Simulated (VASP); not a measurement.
# RbHgI3 (P1) in VASP: single point with PBEsol

Aim: the single point of RbHgI3 with PBEsol.

Program: VASP 6.6.1. These are calculated values, not measurements. Logs are shortened: lines on timing, memory, paths and dates and some standing lists are left out, and cuts for length are marked.

**1. The cell of the first run**

The typed cell holds 5 atoms: a = 5.401 Å, b = 5.508 Å, c = 5.589 Å, α = 89.16°, β = 90.95°, γ = 89.79°.

**2. Single point, PBEsol**

Contents of INCAR:

```
  PREC = Accurate
  ENCUT = 500
  EDIFF = 1E-6
  ISMEAR = -1
  SIGMA = 0.1
  LREAL = F
  LASPH = T
  NELM = 120
  ALGO = Normal
  ISIF = 2
  LWAVE = F
  LCHARG = T
  GGA = PS
  LELF = T
  LVHAR = T
  NBANDS = 29
  GGA_COMPAT = F
```

Contents of KPOINTS:

```
Automatic mesh
0
Gamma
  4 3 3
  0.5 0 0
```

Contents of POSCAR:

```
RbHgI3
1.0
    5.4005577900      0.0102265100     -0.0455324300
    0.0102265100      5.5077877300      0.0404894300
   -0.0455324300      0.0404894300      5.5883638300
Rb Hg I
1 1 3
Direct
    0.9994180000      0.9983530000      0.9402530000
    0.5115020000      0.5480850000      0.4679440000
    0.9703770000      0.4809260000      0.5201690000
    0.5338840000      0.9592640000      0.4788820000
    0.4636310000      0.4851780000      0.9950630000
```

Potentials or basis: VASP PAW PBE potentials, release 64 (Rb_sv, Hg, I).

Command:

```
cat potpaw_PBE.64/Rb_sv/POTCAR potpaw_PBE.64/Hg/POTCAR potpaw_PBE.64/I/POTCAR > POTCAR
mpirun -np 1 vasp_std > vasp.out
```

OUTCAR:

```text
PREC = Accurate
   ENCUT = 500
   EDIFF = 1E-6
   ISMEAR = -1
   LREAL = F
   LASPH = T
   NELM = 120
   ISIF = 2
   GGA = PS

 ion  position               nearest neighbor table
   1  0.999  0.998  0.940-   3 3.52   4 3.58   5 3.69   3 3.72   5 3.78   4 3.91   5 3.96   4 3.96
                             5 4.06   4 4.14   3 4.23   3 4.29   2 4.48   2 4.60   2 4.68   2 4.69
   2  0.512  0.548  0.468-   4 2.27   3 2.52   5 2.68   3 2.97   5 2.98   4 3.24   1 4.48   1 4.60
                             1 4.68   1 4.69   1 4.75
   3  0.970  0.481  0.520-   2 2.52   2 2.97   1 3.52   4 3.53   1 3.72   1 4.23   1 4.29
   4  0.534  0.959  0.479-   2 2.27   2 3.24   3 3.53   1 3.58   1 3.91   1 3.96   1 4.14
   5  0.464  0.485  0.995-   2 2.68   2 2.98   1 3.69   1 3.78   1 3.96   1 4.06

  LATTYP: Found a triclinic cell.
 ALAT       =     5.4007594120
 B/A-ratio  =     1.4309471281
 C/A-ratio  =     1.0347981767
 COS(alpha) =     0.0011837544
 COS(beta)  =     0.0165634591
 COS(gamma) =     0.7014663874

  Lattice vectors:

 A1 = (  -5.4005577900,  -0.0102265100,   0.0455324300)
 A2 = (  -5.4107843000,  -5.5180142400,   0.0050430000)
 A3 = (  -0.0455324300,   0.0404894300,   5.5883638300)

Analysis of symmetry for initial positions (statically):
=====================================================================
 Subroutine PRICEL returns:
 Original cell was already a primitive cell.

 Routine SETGRP: Setting up the symmetry group for a
 triclinic supercell.

 Subroutine GETGRP returns: Found  1 space group operations
 (whereof  1 operations were pure point group operations)
 out of a pool of  2 trial point group operations.

The static configuration has the point symmetry C_1 .

Analysis of symmetry for dynamics (positions and initial velocities):
=====================================================================
 Subroutine PRICEL returns:
 Original cell was already a primitive cell.

 Routine SETGRP: Setting up the symmetry group for a
 triclinic supercell.

 Subroutine GETGRP returns: Found  1 space group operations
 (whereof  1 operations were pure point group operations)
 out of a pool of  2 trial point group operations.

The dynamic configuration has the point symmetry C_1 .

 Subroutine INISYM returns: Found  1 space group operations
 (whereof  1 operations are pure point group operations),
 and found     1 'primitive' translations

[... 92 lines left out ...]
   NELM   =    120;   NELMIN=  2; NELMDL= -5     # of ELM steps
   EDIFF  = 0.1E-05   stopping-criterion for ELM
   LREAL  =      F    real-space projection
   EDIFFG = 0.1E-04   stopping-criterion for IOM
   NSW    =      0    number of steps for IOM
   IBRION =     -1    ionic relax: 0-MD 1-quasi-New 2-CG
   NFREE  =      0    steps in history (QN), initial steepest desc. (CG)
   ISIF   =      2    stress and relaxation
   ISYM   =      2    0-nonsym 1-usesym 2-fastsym
   POTIM  = 0.5000    time-step for ionic-motion
   TEBEG  =    0.0;   TEEND  =   0.0 temperature during run
   PSTRESS=    0.0 pullay stress
   NELECT =      42.0000    total number of electrons
   NUPDOWN=      -1.0000    fix difference up-down
   EMIN   =  10.00;   EMAX   =-10.00  energy-range for DOS
   EFERMI =   0.00;   METHOD = LEGACY
   ISMEAR =    -1;   SIGMA  =   0.10  broadening in eV -4-tet -1-fermi 0-gaus
   EFERMI_NEDOS =   21; number of points for ismear=-14 and -15
   IALGO  =     38    algorithm
   IMIX   =      4    mixing-type and parameters
     AMIX     =   0.40;   BMIX     =  1.00
     AMIX_MAG =   1.60;   BMIX_MAG =  1.00
  volume/ion in A,a.u.               =      33.24       224.32
  Fermi-wavevector in a.u.,A,eV,Ry     =   1.035005  1.955877 14.575054  1.071236
  Thomas-Fermi vector in A             =   2.169328
   LORBIT       =      0    0 simple, 1 ext, 2 COOP (PROOUT), +10 PAW based schemes
   GGA     = PS    functional components
   LHFCALC =     F    Hartree Fock is set to
   AEXX    =    0.0000 exact exchange contribution
   IVDW    =     0    specifies the selected vdW correction
   LEPSILON=     F    determine dielectric tensor
   LRPA    =     F    only Hartree local field effects (RPA)
 non-spin polarized calculation
  energy-cutoff  :      500.00
  volume of cell :      166.21
 maximum number of plane-waves:      4240
   NGX = 19   NGY = 21   NGZ = 21

 number of electron      42.0000000 magnetization

 Free energy of the ion-electron system (eV)
  ---------------------------------------------------
  ext. energy  EPLUGINS =         0.00000000
  ---------------------------------------------------
  free energy    TOTEN  =        -7.54371768 eV

  energy without entropy =       -7.50843031  energy(sigma->0) =       -7.52607399

 E-fermi :   3.5127     XC(G=0):  -8.9686

 val. band max:        3.3854807639   @ k =   0.1250  -0.0000   0.0000
 cond. band min:       4.7535089954   @ k =   0.1250   0.3333   0.0000
 fundamental gap:      1.3680282316
 Fermi energy:         3.5127363565

 k-point     1 :       0.1250   -0.0000    0.0000
  band No.  band energies     occupation
      1     -22.8627      2.00000
      2     -10.5077      2.00000
      3      -9.4207      2.00000
      4      -8.9211      2.00000
      5      -7.0152      2.00000
      6      -7.0031      2.00000
[... 565 lines left out ...]
     28       9.9240      0.00000
     29      10.3451      0.00000

------------------------ aborting loop because EDIFF is reached ----------------------------------------

  FORCE on cell =-STRESS in cart. coord.  units (eV):
  Direction    XX          YY          ZZ          XY          YZ          ZX
  --------------------------------------------------------------------------------------
  -------------------------------------------------------------------------------------
  Total       12.7555103     24.6560365      9.1615577     -0.5569023      0.8295568      1.5981136
  in kB      122.9596243    237.6774373     88.3149064     -5.3683858      7.9967001     15.4053773
  external PRESSURE =     149.6506560 kB  Pullay stress =       0.0000000 kB

 VOLUME and BASIS-vectors are now :
 -----------------------------------------------------------------------------
  energy-cutoff  :      500.00
  volume of cell :      166.21
      direct lattice vectors                 reciprocal lattice vectors
     5.400557790  0.010226510 -0.045532430     0.185179473 -0.000354940  0.001511362
     0.010226510  5.507787730  0.040489430    -0.000354940  0.181571451 -0.001318433
    -0.045532430  0.040489430  5.588363830     0.001511362 -0.001318433  0.178965119

 POSITION                                       TOTAL-FORCE (eV/Angst)
 -----------------------------------------------------------------------------------
      5.36481      5.54701      5.24939         0.041355     -0.071296      0.261102
      2.74669      3.04291      2.61394        -2.952914     -7.488879      0.192921
      5.22181      2.67982      2.88218         3.304761     -0.952609      0.231479
      2.87128      5.30827      2.69070        -0.127978      9.134850      0.345931
      2.46352      2.71729      5.55931        -0.265224     -0.622066     -1.031433
 -----------------------------------------------------------------------------------
    total drift:                                0.000012     -0.000577     -0.000172

  FREE ENERGIE OF THE ION-ELECTRON SYSTEM (eV)
  ---------------------------------------------------
  free  energy   TOTEN  =        -7.5437176815 eV

  energy  without entropy=       -7.5084303072  energy(sigma->0) =       -7.52607399
```

It took 89 s on 1 thread of Intel Xeon (Emerald Rapids), shared host; peak memory 0.29 GiB.

What came out:

```
Free energy            : -7.5437 eV
Pressure               : 15.0 GPa
Largest force          : 9.142 eV/Å
Band gap on the k mesh : 0.02 eV (least direct gap 0.67 eV)
```

Forces in eV/Å, atoms in the order of the input:
```
Rb   0.041 -0.071  0.261
Hg  -2.953 -7.489  0.193
I    3.305 -0.953  0.231
I   -0.128  9.135  0.346
I   -0.265 -0.622 -1.031
```

Caveat: the stress differs along the axes, from 9 to 24 GPa; the smearing spreads over this small gap; the PAW data sets were made with another functional, which shifts forces and pressure a little; spin-orbit coupling is left out, which moves the levels of the heavy elements; a shifted mesh leaves out Γ, where band edges can lie. A k mesh can miss the band edges.

The gap in the log of VASP goes by the Fermi energy; the results here count the filled bands.